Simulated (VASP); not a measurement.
PdS2, 3 atoms in the cell. The cell holds a slab with vacuum, 3 atoms: a = 3.513 Å, b = 3.513 Å, c = 29.741 Å, α = 90.00°, β = 90.00°, γ = 120.00°. 

| Quantity | Value |
| --- | --- |
| Program | VASP 6.6.1 |
| Task | single point |
| Functional | PBE |
| Potentials or basis | VASP PAW PBE potentials, release 64 (Pd, S) |
| Cutoff | 400 eV |
| k mesh | 6 × 6 × 1 |
| Occupations | gaussian, width 0.01 eV |
| Spin | no spin polarisation |
| Dipole correction | yes |
| Further INCAR settings | ALGO = Normal; EDIFF = 1e-06; NBANDS = 18; NELMDL = -8 |

Potentials or basis: VASP PAW PBE potentials, release 64 (Pd, S).

Command:

```sh
$ cat potpaw_PBE.64/Pd/POTCAR potpaw_PBE.64/S/POTCAR > POTCAR
$ mpirun -np 1 vasp_std > vasp.out
```

Hardware: 1 thread of Intel Xeon 6975P-C (shared host).

**Question.** How long does it take, and how much memory?

**Answer.** Run time: 58 s on 1 thread of Intel Xeon 6975P-C, on a shared host, peak memory 0.31 GiB. Counts: scf iterations 25, k points 7.
